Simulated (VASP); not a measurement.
# AlZn3 (P1) in VASP: relaxation of cell and atoms with PBE

Aim: the relaxation of cell and atoms of AlZn3 with PBE.

All numbers are computed with VASP 6.6.1; they aren't measurements. Logs are shortened: lines on timing, memory, paths and dates and some standing lists are left out, and cuts for length are marked.

## 1. The cell of the first run

The typed cell holds 8 atoms: a = 5.117 Å, b = 5.069 Å, c = 5.008 Å, α = 90.72°, β = 89.82°, γ = 91.08°.

## 2. Relaxation of cell and atoms, PBE

Contents of INCAR:

```
PREC = Accurate ; ENCUT = 600
EDIFF = 1E-6 ; ISMEAR = 0
SIGMA = 0.2 ; LREAL = F
LASPH = T ; NELM = 60
ALGO = Normal ; ISIF = 3
LWAVE = F ; LCHARG = F
GGA = PE ; IBRION = 2
NSW = 80 ; EDIFFG = -0.025
```

Contents of KPOINTS:

```
Automatic mesh
0
Gamma
  4 4 4
```

Contents of POSCAR:

```
AlZn3
1.0
    5.1170321939     -0.0478976759      0.0076783747
   -0.0478976759      5.0688737067     -0.0315173914
    0.0076783747     -0.0315173914      5.0075379495
Al Zn
2 6
Direct
    0.0230091605     -0.0295529638      1.0079235691
    0.4778724395      0.5180200161      0.4956714297
    0.2732445778     -0.0050018944      0.5184770606
    0.5092395959      0.7261410924      0.0064681025
    0.7339356804      0.0185318577      0.4864870482
    0.4844047877      0.2433850602      0.0177051822
    1.0252792001      0.5382248868      0.7452536842
   -0.0269854418      0.4902519452      0.2220139235
```

Potentials or basis: VASP PAW PBE potentials, release 64 (Al, Zn).

Started as:

```
cat potpaw_PBE.64/Al/POTCAR potpaw_PBE.64/Zn/POTCAR > POTCAR
mpirun -np 1 vasp_std > vasp.out
```

OUTCAR:

```text
PREC = Accurate
   ENCUT = 600
   EDIFF = 1E-6
   ISMEAR = 0
   LREAL = F
   LASPH = T
   NELM = 60
   ISIF = 3
   GGA = PE
   IBRION = 2
   NSW = 80
   EDIFFG = -0.025

 ion  position               nearest neighbor table
   1  0.023  0.970  0.008-   7 2.54   8 2.68   6 2.71   3 2.76   4 2.80   5 2.82   8 2.85   3 2.86
                             4 2.89   5 3.02   6 3.11   7 3.18
   2  0.478  0.518  0.496-   7 2.63   3 2.65   4 2.68   6 2.75   4 2.76   5 2.83   3 2.84   5 2.87
                             8 2.88   8 2.93   6 2.98   7 3.07
   3  0.273  0.995  0.518-   5 2.36   2 2.65   1 2.76   5 2.77   2 2.84   1 2.86   7 2.86   6 2.98
                             6 3.01
   4  0.509  0.726  0.006-   6 2.45   6 2.63   2 2.68   2 2.76   1 2.80   1 2.89   8 2.90   7 2.94
                             5 3.03
   5  0.734  0.019  0.486-   3 2.36   3 2.77   1 2.82   2 2.83   2 2.87   6 2.93   8 2.99   1 3.02
                             4 3.03
   6  0.484  0.243  0.018-   4 2.45   4 2.63   1 2.71   2 2.75   5 2.93   8 2.95   2 2.98   3 2.98
                             3 3.01   1 3.11
   7  0.025  0.538  0.745-   8 2.42   1 2.54   2 2.63   8 2.64   3 2.86   4 2.94   2 3.07   1 3.18

   8  0.973  0.490  0.222-   7 2.42   7 2.64   1 2.68   1 2.85   2 2.88   4 2.90   2 2.93   6 2.95
                             5 2.99

  LATTYP: Found a triclinic cell.
 ALAT       =     5.0691979827
 B/A-ratio  =     1.4144284621
 C/A-ratio  =     1.7141602735
 COS(alpha) =     0.0008491767
 COS(beta)  =     0.5650762966
 COS(gamma) =     0.7157471572

  Lattice vectors:

 A1 = (   0.0478976759,  -5.0688737067,   0.0315173914)
 A2 = (   0.0555760506,  -5.1003910981,   5.0390553409)
 A3 = (  -5.0768128927,  -4.9894586394,  -4.9836989328)

Analysis of symmetry for initial positions (statically):
=====================================================================
 Subroutine PRICEL returns:
 Original cell was already a primitive cell.

 Routine SETGRP: Setting up the symmetry group for a
 triclinic supercell.

 Subroutine GETGRP returns: Found  1 space group operations
 (whereof  1 operations were pure point group operations)
 out of a pool of  2 trial point group operations.

The static configuration has the point symmetry C_1 .

Analysis of symmetry for dynamics (positions and initial velocities):
=====================================================================
 Subroutine PRICEL returns:
 Original cell was already a primitive cell.

 Routine SETGRP: Setting up the symmetry group for a
 triclinic supercell.

 Subroutine GETGRP returns: Found  1 space group operations
 (whereof  1 operations were pure point group operations)
 out of a pool of  2 trial point group operations.

The dynamic configuration has the point symmetry C_1 .

 Subroutine INISYM returns: Found  1 space group operations
 (whereof  1 operations are pure point group operations),
 and found     1 'primitive' translations

----------------------------------------------------------------------------------------

                                     Primitive cell

  volume of cell :     129.8666

  direct lattice vectors                    reciprocal lattice vectors
     5.117032194 -0.047897676  0.007678375     0.195443481  0.001845027 -0.000288073
    -0.047897676  5.068873707 -0.031517391     0.001845027  0.197307623  0.001239023
     0.007678375 -0.031517391  5.007537949    -0.000288073  0.001239023  0.199707176

  length of vectors
     5.117262121  5.069197983  5.007643020     0.195452402  0.197320140  0.199711227

  position of ions in fractional coordinates (direct lattice)
     0.023009161  0.970447036  0.007923569
     0.477872439  0.518020016  0.495671430
     0.273244578  0.994998106  0.518477061
     0.509239596  0.726141092  0.006468103
     0.733935680  0.018531858  0.486487048
     0.484404788  0.243385060  0.017705182
     0.025279200  0.538224887  0.745253684
     0.973014558  0.490251945  0.222013924

  ion indices of the primitive-cell ions
   primitive index   ion index
                 1           1
                 2           2
                 3           3
                 4           4
[... 22 lines left out ...]

  Shift w.r.t. Gamma in fractional coordinates (k-lattice)
     0.000000000  0.000000000  0.000000000

 Subroutine IBZKPT returns following result:
 ===========================================

 Found     36 irreducible k-points:

 Following reciprocal coordinates:
            Coordinates               Weight
  0.000000  0.000000  0.000000      1.000000
  0.250000  0.000000 -0.000000      2.000000
  0.500000  0.000000 -0.000000      1.000000
 -0.000000  0.250000  0.000000      2.000000
  0.250000  0.250000 -0.000000      2.000000
  0.500000  0.250000 -0.000000      2.000000
[... 16 lines left out ...]
 -0.000000 -0.250000  0.250000      2.000000
  0.250000 -0.250000  0.250000      2.000000
 [... further k-points ...]
   k-points           NKPTS =     36   k-points in BZ     NKDIM =     36   number of bands    NBANDS=     46
   number of dos      NEDOS =    301   number of ions     NIONS =      8
   total plane-waves  NPLWV =  67200
   dimension x,y,z NGX =    42 NGY =   40 NGZ =   40
   dimension x,y,z NGXF=    84 NGYF=   80 NGZF=   80
   ions per type =               2   6
   NGX,Y,Z   is equivalent  to a cutoff of  13.64, 13.12, 13.28 a.u.
   NGXF,Y,Z  is equivalent  to a cutoff of  27.29, 26.24, 26.56 a.u.
 SYSTEM =  unknown system
   PREC   = accura    normal or accurate (medium, high low for compatibility)
   ISTART =      0    job   : 0-new  1-cont  2-samecut
   ICHARG =      2    charge: 1-file 2-atom 10-const
   ISPIN  =      1    spin polarized calculation?
   LNONCOLLINEAR =      F non collinear calculations
   LSORBIT =      F    spin-orbit coupling
   LASPH  =      T    aspherical Exc in radial PAW
   ENCUT  =  600.0 eV  44.10 Ry    6.64 a.u.  10.22 10.12 10.00*2*pi/ulx,y,z
   NELM   =     60;   NELMIN=  2; NELMDL= -5     # of ELM steps
   EDIFF  = 0.1E-05   stopping-criterion for ELM
   LREAL  =      F    real-space projection
   EDIFFG = -.3E-01   stopping-criterion for IOM
   NSW    =     80    number of steps for IOM
   IBRION =      2    ionic relax: 0-MD 1-quasi-New 2-CG
   NFREE  =      1    steps in history (QN), initial steepest desc. (CG)
   ISIF   =      3    stress and relaxation
   ISYM   =      2    0-nonsym 1-usesym 2-fastsym
   POTIM  = 0.5000    time-step for ionic-motion
   TEBEG  =    0.0;   TEEND  =   0.0 temperature during run
   PSTRESS=    0.0 pullay stress
   NELECT =      78.0000    total number of electrons
   NUPDOWN=      -1.0000    fix difference up-down
   EMIN   =  10.00;   EMAX   =-10.00  energy-range for DOS
   EFERMI =   0.00;   METHOD = LEGACY
   ISMEAR =     0;   SIGMA  =   0.20  broadening in eV -4-tet -1-fermi 0-gaus
   EFERMI_NEDOS =   21; number of points for ismear=-14 and -15
   IALGO  =     38    algorithm
   IMIX   =      4    mixing-type and parameters
     AMIX     =   0.40;   BMIX     =  1.00
     AMIX_MAG =   1.60;   BMIX_MAG =  1.00
  volume/ion in A,a.u.               =      16.23       109.55
  Fermi-wavevector in a.u.,A,eV,Ry     =   1.381255  2.610193 25.958083  1.907865
  Thomas-Fermi vector in A             =   2.506056
   LORBIT       =      0    0 simple, 1 ext, 2 COOP (PROOUT), +10 PAW based schemes
   GGA     = PE    functional components
   LHFCALC =     F    Hartree Fock is set to
   AEXX    =    0.0000 exact exchange contribution
   IVDW    =     0    specifies the selected vdW correction
   LEPSILON=     F    determine dielectric tensor
   LRPA    =     F    only Hartree local field effects (RPA)
 conjugate gradient relaxation of ions
 non-spin polarized calculation
 Gauss-broadening in eV      SIGMA  =   0.20
  energy-cutoff  :      600.00
  volume of cell :      129.87
 maximum number of plane-waves:      4353
 NGX is ok and might be reduce to    42
   NGX = 21   NGY = 21   NGZ = 21

--------------------------------------- Ionic step        1  -------------------------------------------

 number of electron      77.9999977 magnetization

 Free energy of the ion-electron system (eV)
  ---------------------------------------------------
  ext. energy  EPLUGINS =         0.00000000
  ---------------------------------------------------
  free energy    TOTEN  =       -13.04374676 eV

  energy without entropy =      -12.97962340  energy(sigma->0) =      -13.01168508

------------------------ aborting loop because EDIFF is reached ----------------------------------------

  FORCE on cell =-STRESS in cart. coord.  units (eV):
  Direction    XX          YY          ZZ          XY          YZ          ZX
  --------------------------------------------------------------------------------------
  -------------------------------------------------------------------------------------
  Total        0.9695236      1.7004802     -0.1716789      0.4024827      0.0992522     -0.3013230
  in kB       11.9611088     20.9789922     -2.1180196      4.9654694      1.2244839     -3.7174522
  external PRESSURE =      10.2740272 kB  Pullay stress =       0.0000000 kB
[... 107 lines left out ...]
  FREE ENERGIE OF THE ION-ELECTRON SYSTEM (eV)
  ---------------------------------------------------
  free  energy   TOTEN  =       -13.3587113487 eV

  energy  without entropy=      -13.3037004153  energy(sigma->0) =      -13.33120588

[... ionic steps 4 to 29 ...]

--------------------------------------- Ionic step       30  -------------------------------------------

 number of electron      77.9999990 magnetization

------------------------ aborting loop because EDIFF is reached ----------------------------------------
[... 79 lines left out ...]
--------------------------------------- Ionic step       32  -------------------------------------------

 number of electron      77.9999984 magnetization

 Free energy of the ion-electron system (eV)
  ---------------------------------------------------
  ext. energy  EPLUGINS =         0.00000000
  ---------------------------------------------------
  free energy    TOTEN  =       -13.48562593 eV

  energy without entropy =      -13.45016383  energy(sigma->0) =      -13.46789488

 E-fermi :   4.1385     XC(G=0): -11.0110

 val. band max:        4.1169089422   @ k =   0.2500  -0.0000   0.5000
 cond. band min:       4.3053610324   @ k =   0.2500  -0.0000   0.5000
 fundamental gap:      0.1884520903
 Fermi energy:         4.1384869333

 k-point     1 :       0.0000    0.0000    0.0000
  band No.  band energies     occupation
      1      -6.2131      2.00000
      2      -4.2019      2.00000
      3      -4.0433      2.00000
      4      -3.9611      2.00000
      5      -3.9266      2.00000
      6      -3.8921      2.00000
[... 1165 lines left out ...]
     45       7.2624      0.00000
     46       7.8442      0.00000

 [... further k-points ...]

------------------------ aborting loop because EDIFF is reached ----------------------------------------

  FORCE on cell =-STRESS in cart. coord.  units (eV):
  Direction    XX          YY          ZZ          XY          YZ          ZX
  --------------------------------------------------------------------------------------
  -------------------------------------------------------------------------------------
  Total       -0.0885514     -0.0565320     -0.0515739      0.0087963     -0.0301140      0.0019079
  in kB       -1.1007241     -0.7027120     -0.6410806      0.1093411     -0.3743269      0.0237162
  external PRESSURE =      -0.8148389 kB  Pullay stress =       0.0000000 kB
[... 23 lines left out ...]
  FREE ENERGIE OF THE ION-ELECTRON SYSTEM (eV)
  ---------------------------------------------------
  free  energy   TOTEN  =       -13.4856259347 eV

  energy  without entropy=      -13.4501638259  energy(sigma->0) =      -13.46789488

 reached required accuracy - stopping structural energy minimisation
```

Run time: 68 min. Hardware: 1 thread of Intel Xeon 8259CL, shared host; peak memory 0.39 GiB.

Results:

* Free energy: -13.4856 eV
* Relaxed volume: 16.11 Å³/atom
* Relaxed cell: a = 5.155 Å, b = 5.161 Å, c = 4.845 Å, α = 90.03°, β = 90.15°, γ = 90.06°
* Space group after relaxing (to 0.1 Å): C2/c (No. 15)
* Energy gained by relaxing: 55.2 meV/atom
* Ionic steps: 32
* Pressure after relaxing: -0.1 GPa
* Largest force after relaxing: 0.018 eV/Å
* Band gap on the k mesh: zero (bands 39 and 40 overlap by 7.04 eV)

Forces in eV/Å, atoms in the order of the input:
```
Al   0.003 -0.001 -0.003
Al   0.006 -0.003  0.006
Zn  -0.005  0.006 -0.008
Zn  -0.007 -0.004 -0.003
Zn   0.003  0.003  0.011
Zn   0.010 -0.005  0.004
Zn  -0.013 -0.009  0.004
Zn   0.003  0.014 -0.011
```

The path:
```
step  energy change (eV)  largest force (eV/Å)  pressure (GPa)  volume (Å³)
   1              0.0000                1.1806            1.03       129.87
   2             -0.2563                0.5965           -1.03       131.83
   3             -0.3150                0.3460           -2.03       133.44
   4             -0.3806                0.3346           -0.07       129.28
   5             -0.3859                0.3398            0.78       127.83
   6             -0.4125                0.2063            0.61       128.11
   7             -0.4141                0.1714            0.59       128.19
   8             -0.4216                0.0947           -0.34       129.68
   9             -0.4217                0.0911           -0.29       129.76
  10             -0.4216                0.0848           -0.46       129.93
  11             -0.4217                0.0887           -0.47       129.83
  12             -0.4256                0.0853           -0.18       129.37
  13             -0.4268                0.1339           -0.05       128.96
  14             -0.4299                0.0696            0.16       128.57
  15             -0.4303                0.1075            0.35       128.33
  16             -0.4324                0.1088            0.12       128.76
  17             -0.4331                0.1112           -0.14       129.23
  18             -0.4351                0.0684           -0.13       129.17
  19             -0.4357                0.1078           -0.13       129.12
  20             -0.4375                0.0601            0.01       128.70
  21             -0.4379                0.0710            0.25       128.27
  22             -0.4392                0.0638            0.21       128.52
  23             -0.4396                0.0850            0.07       128.78
  24             -0.4404                0.0307           -0.16       129.13
  25             -0.4404                0.0288           -0.19       129.09
  26             -0.4408                0.0560           -0.02       128.67
  27             -0.4408                0.0577            0.06       128.65
  28             -0.4412                0.0284            0.08       128.53
  29             -0.4413                0.0287            0.17       128.47
  30             -0.4416                0.0380           -0.04       128.86
  31             -0.4416                0.0388           -0.06       128.90
  32             -0.4419                0.0183           -0.08       128.89
```

Final structure:
```
Al Zn
1.0
     5.15480   -0.00278   -0.00667
    -0.00250    5.16114    0.00022
    -0.00666   -0.00247    4.84475
Al Zn
2 6
Cartesian
  5.1507 5.1581 -0.0062
  2.5727 2.5783 2.4161
  1.2970 5.1396 2.4284
  2.6164 3.8889 0.0032
  3.8490 0.0087 2.4079
  2.5261 1.2810 4.8292
  0.0466 2.6648 3.6381
  5.1037 2.4846 1.2108
```

The gap in the log of VASP goes by the Fermi energy; the results here count the filled bands.